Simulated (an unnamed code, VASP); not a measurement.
# LiGaO: VASP beside the unnamed code

Contents of INCAR:

```
  PREC = Accurate
  ENCUT = 600
  EDIFF = 1E-7
  ISMEAR = 0
  SIGMA = 0.1
  LREAL = F
  LASPH = T
  NELM = 60
  ALGO = Normal
  ISIF = 3
  LWAVE = F
  LCHARG = F
  GGA = PE
  IBRION = 2
  NSW = 90
  EDIFFG = -0.04
```

KPOINTS

```
Automatic mesh
0
Gamma
  6 6 6
```

POSCAR

```
LiGaO
1.0
    3.5761120000      0.0000000000      0.0000000000
    0.0000000000      3.5761120000      0.0000000000
    0.0000000000      0.0000000000      3.1724190000
Li Ga O
1 1 1
Direct
    0.0000000000      0.0000000000      0.5000000000
    0.5000000000      0.5000000000      0.5000000000
    0.0000000000      0.0000000000      0.0000000000
```

Input for the unnamed code:

```yaml
crystal:
  lattice:
    - [3.576112, 0.0, 0.0]
    - [0.0, 3.576112, 0.0]
    - [0.0, 0.0, 3.172419]
  atoms:
    - { symbol: Li, position: [0.0, 0.0, 0.5] }
    - { symbol: Ga, position: [0.5, 0.5, 0.5] }
    - { symbol: O, position: [0.0, 0.0, 0.0] }
basis:
  ecutwfc: 420
kpoints:
  mp_grid: { grid: [6, 6, 6] }
hamiltonian:
  xc: pbe
scf:
  occupations: { method: gaussian, width: 0.1 }
  lower_state_search: "off"
output:
  forces: true
  stress: true
  eigenvalues: true
relax:
  adjacent_minimum: "off"
  f_tol: 0.04
  max_steps: 70
  cell: { stress_tol: 0.4 }
```

Alike in both runs: task relaxation of cell and atoms; functional PBE; k mesh 6 × 6 × 6; occupations gaussian, width 0.1 eV; no spin polarisation.

|  | VASP | unnamed code |
| --- | --- | --- |
| version | VASP 6.6.1 | unnamed code |
| potentials or method | VASP PAW PBE potentials, release 64 (Li_sv, Ga_d, O), cutoff 600 eV | scalar-relativistic, plane waves, PAW |
| valence electrons in the cell | 22 | 22 |

```csv
,VASP,unnamed code,unnamed code less VASP
"gap on the k mesh at the Fermi level, each at its own relaxed structure (eV)",0.26,0.27,+0.007
relaxed volume (Å³/atom),16.11,16.09,-0.018
relaxed length of the cell vector where the two differ most in proportion (Å),3.379,3.372,-0.0070
```

Noted on VASP's run: the cutoff is under 1.25 times that of the potentials, so the pressure is a little rough; the volume moved by over 15 %.

How long it took:

- unnamed code: 11 s of wall time on 1 thread of an AMD EPYC 7B13 (Zen 3), started by `dft run input.yaml --threads 1 --pin off --max-ram 2560MiB --backend cpu --events-out ev --progress --plain --runs-dir out`.

Each run was timed once on a shared host, so it is rough. The unnamed code's time covers its whole relaxation, of 8 steps. The unnamed code was a development build. These times show the scale of the cost.
